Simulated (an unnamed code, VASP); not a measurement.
# Two plane-wave programs on BaTiO3

```xyz
5
Lattice="3.9904 0.0000 0.0000 0.0000 3.9904 0.0000 0.0000 0.0000 4.1027" Properties=species:S:1:pos:R:3 pbc="T T T"
Ba    1.9952    1.9952    2.3900
Ti    0.0000    0.0000    0.4104
O     0.0000    1.9952    0.2635
O     1.9952    0.0000    0.2635
O     0.0000    0.0000    2.2522
```

Alike in both runs: task relaxation of cell and atoms; functional PBE; k mesh 8 × 8 × 8; occupations gaussian, width 0.02 eV; no spin polarisation; Hubbard terms Ti d U = 4.0 eV.

|  | VASP | unnamed code |
| --- | --- | --- |
| version | VASP 6.6.1 | unnamed code |
| potentials or method | VASP PAW PBE potentials, release 64 (Ba_sv, Ti_sv, O) | scalar-relativistic, plane waves, PAW |
| plane-wave cutoff (eV) | 600 | 420 |
| valence electrons in the cell | 40 | 40 |

The unnamed code gave:

| Item | Value |
| --- | --- |
| gap on the k mesh at the Fermi level, each at its own relaxed structure (eV) | 2.27 |
| relaxed volume (Å³/atom) | 13.28 |
| relaxed length of the cell vector where the two differ most in proportion (Å) | 4.126 |

Question: What did VASP give for the same quantities?

Answer: gap on the k mesh at the Fermi level, each at its own relaxed structure (eV): 2.12; relaxed volume (Å³/atom): 13.34; relaxed length of the cell vector where the two differ most in proportion (Å): 4.055.

The programs project onto different local orbitals, so the same U acts differently, and such runs can settle in different states.

Neither program's run includes spin-orbit coupling.

Run times:

|  | VASP | unnamed code |
| --- | --- | --- |
| wall time | not given | 145 s |
| run on | 1 core | 1 thread |
| processor | Intel Xeon 6975P-C (Granite Rapids) | Arm Neoverse V2 |
| launch command | `mpirun -np 1 vasp_std > vasp.out` | `dft run input.yaml --threads 1 --pin off --max-ram 2560MiB --backend cpu --events-out ev --progress --plain --runs-dir out` |

Each time is that of a single run on a host shared with other jobs, which can slow it. The unnamed code's time covers its whole relaxation, of 10 steps. The unnamed code was a development build. These times show the scale of the cost.
